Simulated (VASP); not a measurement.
# Ti2Co (Fd-3m) in VASP: further runs, part 2 of 2

VASP 6.6.1. Earlier steps stand in the parts before.

## 3. Single point, PBEsol, collinear spin, ferromagnetic start

This run uses another cell than the first one, of 14.17 Å³/atom.

File INCAR:

```
SYSTEM = Ti2Co
PREC = Accurate
ENCUT = 520
EDIFF = 1E-6
ISMEAR = -1
SIGMA = 0.05
LREAL = .False.
LASPH = .True.
NELM = 150
ALGO = Normal
ISIF = 2
LWAVE = .False.
LCHARG = .True.
ISPIN = 2
MAGMOM = 2 2 1 1 1 1
LORBIT = 11
LMAXMIX = 4
GGA = PS
LELF = .True.
LVHAR = .True.
NBANDS = 46
```

File KPOINTS:

```
regular mesh
0
Gamma
  7 7 7
  0 0 0
```

File POSCAR:

```
Ti2Co
1.0
    0.0000000000      3.4896911632      3.4896911632
    3.4896911632      0.0000000000      3.4896911632
    3.4896911632      3.4896911632      0.0000000000
Co Ti
2 4
Direct
    0.7500000000      0.7500000000      0.7500000000
    0.5000000000      0.5000000000      0.5000000000
    0.1250000000      0.6250000000      0.1250000000
    0.1250000000      0.1250000000      0.6250000000
    0.6250000000      0.1250000000      0.1250000000
    0.1250000000      0.1250000000      0.1250000000
```

Potentials or basis: VASP PAW PBE potentials, release 64 (Co, Ti_sv).

Run with:

```
cat potpaw_PBE.64/Co/POTCAR potpaw_PBE.64/Ti_sv/POTCAR > POTCAR
mpirun -np 1 vasp_std > vasp.out
```

OUTCAR:

```text
SYSTEM = Ti2Co
   PREC = Accurate
   ENCUT = 520
   EDIFF = 1E-6
   ISMEAR = -1
   LREAL = .False.
   LASPH = .True.
   NELM = 150
   ISIF = 2
   ISPIN = 2
   LORBIT = 11
   GGA = PS

 ion  position               nearest neighbor table
   1  0.750  0.750  0.750-   3 2.89   4 2.89   5 2.89   3 2.89   5 2.89   6 2.89   4 2.89   5 2.89
                             6 2.89   3 2.89   4 2.89   6 2.89   2 3.02   2 3.02   2 3.02   2 3.02
   2  0.500  0.500  0.500-   3 2.89   4 2.89   6 2.89   4 2.89   5 2.89   6 2.89   3 2.89   5 2.89
                             6 2.89   3 2.89   4 2.89   5 2.89   1 3.02   1 3.02   1 3.02   1 3.02
   3  0.125  0.625  0.125-   6 2.47   4 2.47   4 2.47   5 2.47   6 2.47   5 2.47   1 2.89   1 2.89
                             2 2.89   1 2.89   2 2.89   2 2.89
   4  0.125  0.125  0.625-   6 2.47   3 2.47   5 2.47   6 2.47   3 2.47   5 2.47   1 2.89   2 2.89
                             2 2.89   1 2.89   2 2.89   1 2.89
   5  0.625  0.125  0.125-   6 2.47   4 2.47   3 2.47   3 2.47   4 2.47   6 2.47   1 2.89   2 2.89
                             1 2.89   2 2.89   1 2.89   2 2.89
   6  0.125  0.125  0.125-   3 2.47   4 2.47   5 2.47   4 2.47   3 2.47   5 2.47   2 2.89   1 2.89
                             2 2.89   1 2.89   2 2.89   1 2.89

  LATTYP: Found a face centered cubic cell.
 ALAT       =     6.9793823264

  Lattice vectors:

 A1 = (   0.0000000000,   3.4896911632,   3.4896911632)
 A2 = (   3.4896911632,   0.0000000000,   3.4896911632)
 A3 = (   3.4896911632,   3.4896911632,   0.0000000000)

Analysis of symmetry for initial positions (statically):
=====================================================================
 Subroutine PRICEL returns:
 Original cell was already a primitive cell.

 Routine SETGRP: Setting up the symmetry group for a
 face centered cubic supercell.

 Subroutine GETGRP returns: Found 48 space group operations
 (whereof 24 operations were pure point group operations)
 out of a pool of 48 trial point group operations.

The static configuration has the point symmetry T_d .
 The point group associated with its full space group is O_h .

Analysis of symmetry for dynamics (positions and initial velocities):
=====================================================================
 Subroutine PRICEL returns:
 Original cell was already a primitive cell.

 Routine SETGRP: Setting up the symmetry group for a
 face centered cubic supercell.

 Subroutine GETGRP returns: Found 48 space group operations
 (whereof 24 operations were pure point group operations)
 out of a pool of 48 trial point group operations.

The dynamic configuration has the point symmetry T_d .
 The point group associated with its full space group is O_h .

Analysis of structural, dynamic, and magnetic symmetry:
=====================================================================
 Subroutine PRICEL returns:
 Original cell was already a primitive cell.

 Routine SETGRP: Setting up the symmetry group for a
 face centered cubic supercell.

 Subroutine GETGRP returns: Found 48 space group operations
 (whereof 24 operations were pure point group operations)
 out of a pool of 48 trial point group operations.

The overall configuration has the point symmetry T_d .
 The point group associated with its full space group is O_h .

 Subroutine INISYM returns: Found 48 space group operations
 (whereof 24 operations are pure point group operations),
 and found     1 'primitive' translations

----------------------------------------------------------------------------------------

                                     Primitive cell

[... 104 lines left out ...]
   NELECT =      66.0000    total number of electrons
   NUPDOWN=      -1.0000    fix difference up-down
   EMIN   =  10.00;   EMAX   =-10.00  energy-range for DOS
   EFERMI =   0.00;   METHOD = LEGACY
   ISMEAR =    -1;   SIGMA  =   0.05  broadening in eV -4-tet -1-fermi 0-gaus
   EFERMI_NEDOS =   21; number of points for ismear=-14 and -15
   IALGO  =     38    algorithm
   IMIX   =      4    mixing-type and parameters
     AMIX     =   0.40;   BMIX     =  1.00
     AMIX_MAG =   1.60;   BMIX_MAG =  1.00
  volume/ion in A,a.u.               =      14.17        95.60
  Fermi-wavevector in a.u.,A,eV,Ry     =   1.504732  2.843531 30.806561  2.264218
  Thomas-Fermi vector in A             =   2.615673
   LORBIT       =     11    0 simple, 1 ext, 2 COOP (PROOUT), +10 PAW based schemes
   GGA     = PS    functional components
   LHFCALC =     F    Hartree Fock is set to
   AEXX    =    0.0000 exact exchange contribution
   IVDW    =     0    specifies the selected vdW correction
   LEPSILON=     F    determine dielectric tensor
   LRPA    =     F    only Hartree local field effects (RPA)
 spin polarized calculation
  energy-cutoff  :      520.00
  volume of cell :       84.99
 maximum number of plane-waves:      2302
 NGX is ok and might be reduce to    40

 number of electron      65.9999977 magnetization       1.7847719

 Free energy of the ion-electron system (eV)
  ---------------------------------------------------
  ext. energy  EPLUGINS =         0.00000000
  ---------------------------------------------------
  free energy    TOTEN  =       -46.26948946 eV

  energy without entropy =      -46.18511221  energy(sigma->0) =      -46.22730083

 E-fermi :   8.8117     XC(G=0): -12.4219

 val. band max:        8.8057725232   @ k =  -0.4286   0.2857   0.0000
 cond. band min:       8.8314408208   @ k =  -0.2857   0.4286   0.1429
 fundamental gap:      0.0256682976
 Fermi energy:         8.8117395000

 spin component 1

 k-point     1 :       0.0000    0.0000    0.0000
  band No.  band energies     occupation
      1     -47.3255      1.00000
      2     -46.8254      1.00000
      3     -46.8254      1.00000
      4     -46.8254      1.00000
      5     -25.0600      1.00000
      6     -23.9767      1.00000
[... 949 lines left out ...]
     44      11.5560      0.00000
     45      12.2633      0.00000
 Fermi energy:         8.8117395000

 spin component 2

 k-point     1 :       0.0000    0.0000    0.0000
  band No.  band energies     occupation
      1     -47.3196      1.00000
      2     -46.8214      1.00000
      3     -46.8214      1.00000
      4     -46.8214      1.00000
      5     -25.0065      1.00000
      6     -23.9777      1.00000
[... 949 lines left out ...]
     44      11.6113      0.00000
     45      12.3255      0.00000
 [bands above 45 left out]

------------------------ aborting loop because EDIFF is reached ----------------------------------------

  FORCE on cell =-STRESS in cart. coord.  units (eV):
  Direction    XX          YY          ZZ          XY          YZ          ZX
  --------------------------------------------------------------------------------------
  -------------------------------------------------------------------------------------
  Total        0.0083344      0.0083344      0.0083344      0.0000000      0.0000000     -0.0000000
  in kB        0.1571069      0.1571069      0.1571069      0.0000000      0.0000000     -0.0000000
  external PRESSURE =       0.1571069 kB  Pullay stress =       0.0000000 kB

 VOLUME and BASIS-vectors are now :
 -----------------------------------------------------------------------------
  energy-cutoff  :      520.00
  volume of cell :       84.99
      direct lattice vectors                 reciprocal lattice vectors
     0.000000000  3.489691163  3.489691163    -0.143279155  0.143279155  0.143279155
     3.489691163  0.000000000  3.489691163     0.143279155 -0.143279155  0.143279155
     3.489691163  3.489691163  0.000000000     0.143279155  0.143279155 -0.143279155

 POSITION                                       TOTAL-FORCE (eV/Angst)
 -----------------------------------------------------------------------------------
      5.23454      5.23454      5.23454        -0.000000      0.000000      0.000000
      3.48969      3.48969      3.48969        -0.000000      0.000000     -0.000000
      2.61727      0.87242      2.61727         0.000000     -0.000000      0.000000
      2.61727      2.61727      0.87242         0.000000     -0.000000      0.000000
      0.87242      2.61727      2.61727         0.000000     -0.000000      0.000000
      0.87242      0.87242      0.87242         0.000000     -0.000000     -0.000000
 -----------------------------------------------------------------------------------
    total drift:                                0.000000     -0.000000      0.000000

  FREE ENERGIE OF THE ION-ELECTRON SYSTEM (eV)
  ---------------------------------------------------
  free  energy   TOTEN  =       -46.2694894557 eV

  energy  without entropy=      -46.1851122143  energy(sigma->0) =      -46.22730083

 total charge

# of ion       s       p       d       tot
------------------------------------------
    1        0.418   0.391   7.157   7.966
    2        0.418   0.391   7.157   7.966
    3        2.287   6.128   2.195  10.609
    4        2.287   6.128   2.195  10.609
    5        2.287   6.128   2.195  10.609
    6        2.287   6.128   2.195  10.609
--------------------------------------------------
tot          9.982  25.296  23.092  58.369

 magnetization (x)

# of ion       s       p       d       tot
------------------------------------------
    1        0.007  -0.009   0.990   0.987
    2        0.007  -0.009   0.990   0.987
    3       -0.001  -0.010   0.011  -0.001
    4       -0.001  -0.010   0.011  -0.001
    5       -0.001  -0.010   0.011  -0.001
    6       -0.001  -0.010   0.011  -0.001
--------------------------------------------------
tot          0.008  -0.060   2.022   1.971
```

Run time: 4.5 min. Hardware: 1 thread of Intel Xeon Platinum 8259CL at 2.50GHz (Skylake/Cascade Lake), shared host; peak memory 0.34 GiB.

Results:

```
Free energy                                           : -46.2695 eV
Pressure                                              : 0.0 GPa
Net moment                                            : 1.78 μB per cell
Site moments                                          : Co +0.99; Ti -0.00 μB
Valence electrons inside the program's atomic spheres : Co 7.97; Ti 10.61
```

Caveat: the PAW data sets were made with another functional, which shifts forces and pressure a little.
